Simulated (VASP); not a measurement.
Wanted: the native input for a VASP 6.6.1 run.

```yaml
Task: single point
Functional: PBE
Potentials_or_basis: VASP PAW PBE potentials, release 64 (V_sv)
Cutoff: 520 eV
k_mesh: 18 × 18 × 10
Occupations: tetrahedron
Spin: collinear spin, ferromagnetic start
Starting_moments: "[1.5, 1.5] μB"
Dipole_correction: no
Further_INCAR_settings: ALGO = Normal; EDIFF = 1e-06; NBANDS = 24
```

The structure of V lies in POSCAR:

```
V
1.0
    2.6125220544      0.0000000000      0.0000000000
   -1.3062610272      2.2625104670      0.0000000000
    0.0000000000      0.0000000000      4.6879038651
V
2
Direct
    0.3333333333      0.6666666667      0.2500000000
    0.6666666667      0.3333333333      0.7500000000
```

This isn't the form of V at room conditions, which is bcc.

These files were run (other wordings do the same):

INCAR

```
SYSTEM = V
ALGO = Normal ; EDIFF = 1E-6
ENCUT = 520 ; GGA = PE
ISIF = 2 ; ISMEAR = -5
ISPIN = 2 ; LASPH = .TRUE.
LCHARG = .FALSE. ; LMAXMIX = 4
LORBIT = 11 ; LREAL = .FALSE.
LWAVE = .FALSE. ; MAGMOM = 1.5 1.5
NBANDS = 24 ; NELM = 150
PREC = Accurate ; SIGMA = 0.1
```

KPOINTS

```
k-points
0
G
  18 18 10
  0 0 0
```

Potentials or basis: VASP PAW PBE potentials, release 64 (V_sv).

Launch:

```console
$ cat potpaw_PBE.64/V_sv/POTCAR > POTCAR
$ mpirun -np 1 vasp_std > vasp.out
```

It gave:

- Pressure: -0.1 GPa
- Band gap on the k mesh: zero (filled and empty bands overlap)
- Net moment: 0.00 μB per cell
- Valence electrons inside the program's atomic spheres: V 11.62

Caveat: the moments typed at the start vanished in this run; tetrahedron occupations give inexact forces and stress in metals.

It took 110 s on 1 thread of Intel(R) Xeon(R) 6975P-C (Granite Rapids), with other jobs on the host, peak memory 0.32 GiB.
